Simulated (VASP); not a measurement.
Wanted: the native input for a VASP 6.6.1 run.

- Task: G0W0 quasiparticle levels
- Functional: r2SCAN
- Potentials or basis: VASP PAW PBE potentials, release 64 (H_GW, Br_GW)
- Cutoff: 500 eV
- k mesh: 4 × 4 × 2
- Occupations: gaussian, width 0.01 eV
- Spin: no spin polarisation
- Dipole correction: no
- GW scheme: G0W0
- GW iterations: 1
- Cutoff of the response function: 140
- Frequency points: 96
- Empty bands: 323
- Further INCAR settings: ALGO = EVGW0; EDIFF = 1e-08; NBANDS = 331

The system is HBr.

```
H Br
1.0
     3.05628   -2.61301    0.00000
     3.05628    2.61301    0.00000
     0.00000    0.00000    5.38278
H Br
2 2
Direct
  0.94010 0.05990 0.18434
  0.05990 0.94010 0.68434
  0.74271 0.25729 0.99466
  0.25729 0.74271 0.49466
```

These files were run (other wordings do the same):

POSCAR

```
HBr
1.0
    3.0562782604     -2.6130091905      0.0000000000
    3.0562782604      2.6130091905      0.0000000000
    0.0000000000      0.0000000000      5.3827816641
H Br
2 2
Direct
    0.9400964352      0.0599035648      0.1843386924
    0.0599035648      0.9400964352      0.6843386924
    0.7427133460      0.2572866540     -0.0053386924
    0.2572866540      0.7427133460      0.4946613076
```

INCAR.step1

```
  PREC = Accurate
  ENCUT = 500
  EDIFF = 1E-8
  ISMEAR = 0
  SIGMA = 0.01
  LREAL = False
  LASPH = True
  NELM = 100
  ALGO = Normal
  LWAVE = True
  LCHARG = False
  METAGGA = R2SCAN
  LMIXTAU = True
```

INCAR.step2

```
  PREC = Accurate
  ENCUT = 500
  EDIFF = 1E-8
  ISMEAR = 0
  SIGMA = 0.01
  LREAL = False
  LASPH = True
  NELM = 1
  ALGO = Exact
  LWAVE = True
  LCHARG = False
  METAGGA = R2SCAN
  LMIXTAU = True
  NBANDS = 331
  LOPTICS = True
  ISTART = 1
```

INCAR.step3

```
  PREC = Accurate
  ENCUT = 500
  EDIFF = 1E-8
  ISMEAR = 0
  SIGMA = 0.01
  LREAL = False
  LASPH = True
  ALGO = EVGW0
  LWAVE = False
  LCHARG = False
  METAGGA = R2SCAN
  LMIXTAU = True
  NELMGW = 1
  NBANDS = 331
  ENCUTGW = 140.0
  NOMEGA = 96
  PRECFOCK = Fast
  ISTART = 1
  NBANDSGW = 16
  OMEGAMAX = 20
```

KPOINTS

```
regular mesh
0
Gamma
  4 4 2
```

Potentials or basis: VASP PAW PBE potentials, release 64 (H_GW, Br_GW).

Run with:

```bash
$ cat potpaw_PBE.64/H_GW/POTCAR potpaw_PBE.64/Br_GW/POTCAR > POTCAR
$ cp INCAR.step1 INCAR
$ mpirun -np 1 vasp_std > vasp.out
$ cp INCAR.step2 INCAR
$ mpirun -np 1 vasp_std > vasp.out
$ cp INCAR.step3 INCAR
$ mpirun -np 1 vasp_std > vasp.out
```

It gave:

```
Quasiparticle gap                                   : 7.53 eV
Least direct quasiparticle gap                      : 7.53 eV
Band gap of the starting levels on the mesh         : 5.22 eV
Least direct gap of the starting levels on the mesh : 5.22 eV
```

Caveat: the k points lie up to 0.58 Å⁻¹ apart; bands, screening cutoff and mesh are small and nothing is extrapolated, so the quasiparticle values aren't converged.

Wall time 8.5 min on 1 thread of Intel(R) Xeon(R) 6975P-C (Granite Rapids), with other jobs on the host, peak memory 1.7 GiB.
